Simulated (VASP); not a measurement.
Set up this calculation in VASP 6.6.1, as the native input.

* Task: single point
* Functional: LDA
* Potentials or basis: VASP PAW LDA potentials, release 64 (Ti_sv, Sn_d)
* Cutoff: 520 eV
* k mesh: 4 × 4 × 4
* Occupations: fermi-dirac, width 0.05 eV
* Spin: no spin polarisation
* Dipole correction: no
* Further INCAR settings: ALGO = Normal; EDIFF = 1e-06; NBANDS = 33

The structure of Ti3Sn lies in POSCAR:

```
Ti3Sn
1.0
    4.1569290000      0.0000000000      0.0000000000
    0.0000000000      4.1569290000      0.0000000000
    0.0000000000      0.0000000000      4.1569290000
Ti Sn
3 1
Direct
    0.4951598908      0.5024262095      0.0119556878
    0.4969126537     -0.0118786512      0.5147365417
    0.0039119166      0.5066364260      0.5124673547
   -0.0046346826     -0.0079703172      0.0176256442
```

One way to write it, as run:

INCAR

```
PREC     = Accurate       # precision mode
ENCUT    = 520            # plane-wave cutoff, eV
EDIFF    = 1E-6           # SCF threshold, eV
ISMEAR   = -1             # smearing method
SIGMA    = 0.05           # smearing width, eV
LREAL    = False          # projectors in reciprocal space
LASPH    = True           # aspherical terms in the spheres
NELM     = 100            # most SCF steps
ALGO     = Normal         # electronic algorithm
ISIF     = 2              # what is computed and relaxed
LWAVE    = False          # write WAVECAR
LCHARG   = False          # write CHGCAR
NBANDS   = 33             # bands
```

KPOINTS

```
Automatic mesh
0
Gamma
  4 4 4
```

Potentials or basis: VASP PAW LDA potentials, release 64 (Ti_sv, Sn_d).

The run is started by

```console
$ cat potpaw_LDA.64/Ti_sv/POTCAR potpaw_LDA.64/Sn_d/POTCAR > POTCAR
$ mpirun -np 1 vasp_std > vasp.out
```

Results of the run:

The pressure is -7.4 GPa, the largest force is 0.377 eV/Å and the band gap on the k mesh is zero (bands 25 and 26 overlap by 0.80 eV).

Caveat: the k points lie up to 0.38 Å⁻¹ apart, too coarse for converged energies and pressures of a metal; spin-orbit coupling is left out, which moves the levels of the heavy elements.

Wall time 87 s on 1 thread of Intel Xeon 8259CL (shared host), peak memory 0.2 GiB.
